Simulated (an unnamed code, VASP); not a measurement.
**Two plane-wave programs on AlBSb2**

Contents of POSCAR:

```
AlBSb2
1.0
   -2.8913598337      2.8913598337      5.5787629654
    2.8913598337     -2.8913598337      5.5787629654
    2.8913598337      2.8913598337     -5.5787629654
B Sb Al
2 4 2
Direct
    0.0000000000      0.0000000000      0.0000000000
    0.7500000000      0.2500000000      0.5000000000
    0.3750000000      0.3244154641      0.4494154641
    0.0744154641      0.6250000000     -0.0505845359
    0.8750000000      0.9255845359      0.5505845359
    0.6755845359      0.1250000000      0.0505845359
    0.5000000000      0.5000000000      0.0000000000
    0.2500000000      0.7500000000      0.5000000000
```

The input INCAR.step1:

```
SYSTEM = AlBSb2
PREC = Accurate
ENCUT = 520
ISMEAR = 0
SIGMA = 0.01
LREAL = .False.
LASPH = .True.
NELM = 80
NBANDS = 26
GGA = PE
ALGO = Normal
EDIFF = 1E-4
LWAVE = .True.
LCHARG = .False.
```

INCAR.step2

```
SYSTEM = AlBSb2
PREC = Accurate
ENCUT = 520
EDIFF = 1E-7
ISMEAR = 0
SIGMA = 0.01
LREAL = .False.
LASPH = .True.
NELM = 80
ALGO = Normal
ISIF = 2
LWAVE = .False.
LCHARG = .False.
METAGGA = R2SCAN
LMIXTAU = .True.
NBANDS = 26
ISTART = 1
```

KPOINTS

```
regular mesh
0
Gamma
  6 6 6
  0 0 0
```

Input for the unnamed code:

```yaml
crystal:
  lattice:
    - [-2.8913598337, 2.8913598337, 5.5787629654]
    - [2.8913598337, -2.8913598337, 5.5787629654]
    - [2.8913598337, 2.8913598337, -5.5787629654]
  atoms:
    - { symbol: B, position: [0.0, 0.0, 0.0] }
    - { symbol: Sb, position: [0.375, 0.3244154641, 0.4494154641] }
    - { symbol: B, position: [0.75, 0.25, 0.5] }
    - { symbol: Sb, position: [0.0744154641, 0.625, -0.0505845359] }
    - { symbol: Al, position: [0.5, 0.5, 0.0] }
    - { symbol: Sb, position: [0.875, 0.9255845359, 0.5505845359] }
    - { symbol: Al, position: [0.25, 0.75, 0.5] }
    - { symbol: Sb, position: [0.6755845359, 0.125, 0.0505845359] }
kpoints:
  mp_grid: { grid: [6, 6, 6] }
  band_path:
    path:
      - [0.0, 0.0, 0.0]
      - [0.0, 0.0, 0.5]
      - [0.25, 0.25, 0.25]
      - [0.0, 0.5, 0.0]
      - [0.5, 0.5, -0.5]
      - [0.3171534729, 0.6828465271, -0.3171534729]
      - [-0.3171534729, 0.3171534729, 0.3171534729]
      - [-0.1343069458, 0.1343069458, 0.5]
      - [0.5, 0.5, -0.1343069458]
      - [0.143229, 0.143229, -0.143229]
      - [0.05, 0.05, -0.05]
    npoints: 1
hamiltonian:
  xc: r2scan
scf:
  occupations: { method: fixed }
  n_extra_bands: 6
output:
  forces: true
  stress: true
  eigenvalues: true
```

Alike in both runs: task single point; functional r2SCAN; k mesh 6 × 6 × 6; no spin polarisation.

|  | VASP | unnamed code |
| --- | --- | --- |
| version | VASP 6.6.1 | unnamed code |
| potentials or method | VASP PAW PBE potentials, release 64 (B, Sb, Al) | plane waves, PAW |
| plane-wave cutoff (eV) | 520 | 500 |
| occupations | gaussian, width 0.01 eV | fixed |
| valence electrons in the cell | 32 | 72 |

The unnamed code gave:

```
gap on the k mesh at the Fermi level (eV) : 0.85
pressure (GPa)                            : 0.0
rms of the force components (eV/Å)        : 0.000
```

Problem. What did VASP give for the same quantities?

Solution. gap on the k mesh at the Fermi level (eV): 0.84; pressure (GPa): 0.3; rms of the force components (eV/Å): 0.006.

VASP's potentials were made for PBE, not for r2SCAN. VASP's potentials hold 32 valence electrons a cell and the unnamed code's 72, so a difference there can come from the potentials and not from the codes.

Neither program's run includes spin-orbit coupling.

Time and hardware:

|  | unnamed code | VASP |
| --- | --- | --- |
| wall time | 27 s | not given |
| run on | 2 threads | 1 core |
| processor | Arm Neoverse V2 | Intel Xeon Platinum 8488C (Sapphire Rapids) |
| launch command | `dft run input.yaml --threads 2 --pin off --max-ram 3686MiB --backend cpu --events-out ev --progress --plain --runs-dir out` | `mpirun -np 1 vasp_std > vasp.out` |

Each time is that of a single run on a shared host, so it is rough. A time includes anything else that the run computed. The unnamed code was a development build. These times show the scale of the cost.
